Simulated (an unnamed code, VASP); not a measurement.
# Bi2Se3: VASP beside the unnamed code

The input INCAR:

```
SYSTEM = Bi2Se3
ALGO = Normal
EDIFF = 1E-6
ENCUT = 520
GGA = PE
ISIF = 2
ISMEAR = -1
LASPH = .True.
LCHARG = .True.
LELF = .True.
LREAL = .False.
LVHAR = .True.
LWAVE = .False.
NBANDS = 32
NELM = 80
PREC = Accurate
SIGMA = 0.02
```

File KPOINTS:

```
k-points
0
Gamma
  8 8 8
  0 0 0
```

The input POSCAR:

```
Bi2Se3
1.0
    2.0297598977      1.1718824233      9.5592298923
   -2.0297598977      1.1718824233      9.5592298923
    0.0000000000     -2.3437648466      9.5592298923
Bi Se
2 3
Direct
    0.4006717471      0.4006717471      0.4006717471
    0.5993282529      0.5993282529      0.5993282529
    0.2108155980      0.2108155980      0.2108155980
    0.7891844020      0.7891844020      0.7891844020
    0.0000000000      0.0000000000      0.0000000000
```

Input for the unnamed code:

```yaml
crystal:
  lattice:
    - [2.0297598977, 1.1718824233, 9.5592298923]
    - [-2.0297598977, 1.1718824233, 9.5592298923]
    - [0.0, -2.3437648466, 9.5592298923]
  atoms:
    - { symbol: Bi, position: [0.4006717471, 0.4006717471, 0.4006717471] }
    - { symbol: Bi, position: [0.5993282529, 0.5993282529, 0.5993282529] }
    - { symbol: Se, position: [0.210815598, 0.210815598, 0.210815598] }
    - { symbol: Se, position: [0.789184402, 0.789184402, 0.789184402] }
    - { symbol: Se, position: [0.0, 0.0, 0.0] }
kpoints:
  mp_grid: { grid: [8, 8, 8] }
  band_path:
    path:
      - [0.0, 0.0, 0.0]
      - [0.5, 0.5, 0.5]
      - [0.8233141803, 0.1766858197, 0.5]
      - [0.5, -0.1766858197, 0.1766858197]
      - [0.5, 0.0, 0.0]
      - [0.3383429098, -0.3383429098, 0.0]
      - [0.6616570902, 0.0, 0.3383429098]
      - [0.5, 0.0, 0.5]
    npoints: 1
hamiltonian:
  xc: pbe
scf:
  occupations: { method: fermi_dirac, width: 0.02 }
  n_extra_bands: 5
output:
  forces: true
  stress: true
  eigenvalues: true
```

Change from the starting cell: hydrostatic strain -2.0%.

Alike in both runs: task single point; functional PBE; k mesh 8 × 8 × 8; occupations fermi-dirac, width 0.02 eV; no spin polarisation.

|  | VASP | unnamed code |
| --- | --- | --- |
| version | VASP 6.6.1 | unnamed code |
| potentials or method | VASP PAW PBE potentials, release 64 (Bi_d, Se) | plane waves, PAW |
| plane-wave cutoff (eV) | 520 | 420 |
| valence electrons in the cell | 48 | 78 |

|  | VASP | unnamed code | unnamed code less VASP |
| --- | --- | --- | --- |
| pressure (GPa) | 5.0 | 4.9 | -0.03 |
| traceless stress, the component that is largest in VASP (GPa) | -0.70 | -0.70 | -0.004 |
| rms of the force components (eV/Å) | 0.096 | 0.090 | -0.0063 |

Atom by atom the forces differ by 0.006 eV/Å (rms over components). VASP's potentials hold 48 valence electrons a cell and the unnamed code's 78, so a difference there can come from the potentials and not from the codes.

Neither program's run includes spin-orbit coupling.

Run times:

|  | VASP | unnamed code |
| --- | --- | --- |
| wall time | not given | 8.1 s |
| run on | 1 core | 2 threads |
| processor | Intel Xeon Platinum 8488C (Sapphire Rapids) | AMD EPYC 7R13 (Zen 3) |
| launch command | `mpirun -np 1 vasp_std > vasp.out` | `dft run input.yaml --threads 2 --pin off --max-ram 20275MiB --backend cpu --events-out ev --progress --plain --runs-dir out` |

Each run was timed once on a shared host, so it is rough. A run may also have computed things that aren't shown. The unnamed code was a development build. These times show the scale of the cost.
